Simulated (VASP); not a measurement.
Wanted: the native input for a VASP 6.6.1 run.

```yaml
Task: single point
Functional: r2SCAN
Potentials_or_basis: VASP PAW PBE potentials, release 64 (Zr_sv, O)
Cutoff: 660 eV
k_mesh: 6 × 6 × 8
Occupations: gaussian, width 0.05 eV
Spin: no spin polarisation
Dipole_correction: no
Further_INCAR_settings: ALGO = Normal; EDIFF = 1e-06; NBANDS = 33
```

ZrO2:

```xyz
6
Lattice="4.8677 0.0000 0.0000 0.0000 4.8677 0.0000 0.0000 0.0000 3.4036" Properties=species:S:1:pos:R:3 pbc="T T T"
Zr    0.0000    0.0000    0.0000
Zr    2.4338    2.4338    1.7018
O     3.3793    1.4883    0.0000
O     0.9455    0.9455    1.7018
O     3.9221    3.9221    1.7018
O     1.4883    3.3793    0.0000
```

This cell differs from its parent crystal: strain +0.0450 x Voigt [0, 0, 1, 0, 0, 0].

These files were run (other wordings do the same):

POSCAR

```
ZrO2
1.0
    4.8676509961      0.0000000000      0.0000000000
    0.0000000000      4.8676509961      0.0000000000
    0.0000000000      0.0000000000      3.4035968502
Zr O
2 4
Direct
    0.0000000000      0.0000000000      0.0000000000
    0.5000000000      0.5000000000      0.5000000000
    0.6942437746      0.3057562254      0.0000000000
    0.1942437746      0.1942437746      0.5000000000
    0.8057562254      0.8057562254      0.5000000000
    0.3057562254      0.6942437746      0.0000000000
```

INCAR.step1

```
SYSTEM = ZrO2
PREC = Accurate
ENCUT = 660
ISMEAR = 0
SIGMA = 0.05
LREAL = .FALSE.
LASPH = .TRUE.
NELM = 120
NBANDS = 33
GGA = PE
ALGO = Normal
EDIFF = 1E-5
LWAVE = .TRUE.
LCHARG = .FALSE.
GGA_COMPAT = .FALSE.
```

INCAR.step2

```
SYSTEM = ZrO2
PREC = Accurate
ENCUT = 660
EDIFF = 1E-6
ISMEAR = 0
SIGMA = 0.05
LREAL = .FALSE.
LASPH = .TRUE.
NELM = 120
ALGO = Normal
ISIF = 2
LWAVE = .FALSE.
LCHARG = .TRUE.
METAGGA = R2SCAN
LMIXTAU = .TRUE.
LELF = .TRUE.
LVHAR = .TRUE.
NBANDS = 33
ISTART = 1
GGA_COMPAT = .FALSE.
```

KPOINTS

```
regular mesh
0
G
  6 6 8
  0 0 0
```

Potentials or basis: VASP PAW PBE potentials, release 64 (Zr_sv, O).

Run with:

```console
$ cat potpaw_PBE.64/Zr_sv/POTCAR potpaw_PBE.64/O/POTCAR > POTCAR
$ cp INCAR.step1 INCAR
$ mpirun -np 1 vasp_std > vasp.out
$ cp INCAR.step2 INCAR
$ mpirun -np 1 vasp_std > vasp.out
```

It gave:

```json
{"Pressure": "-10.3 GPa", "Largest force": "0.220 eV/Å", "Band gap on the k mesh": "3.85 eV"}
```

Caveat: the cell differs from its parent crystal (strain +0.0450 x Voigt [0, 0, 1, 0, 0, 0]); the stress differs along the axes, from -19 to -6 GPa; the PAW data sets were made with another functional, which shifts forces and pressure a little.

It took 14 min on 1 thread of Oxide Virtual Turin-like Processor, with other jobs on the host, peak memory 0.3 GiB.
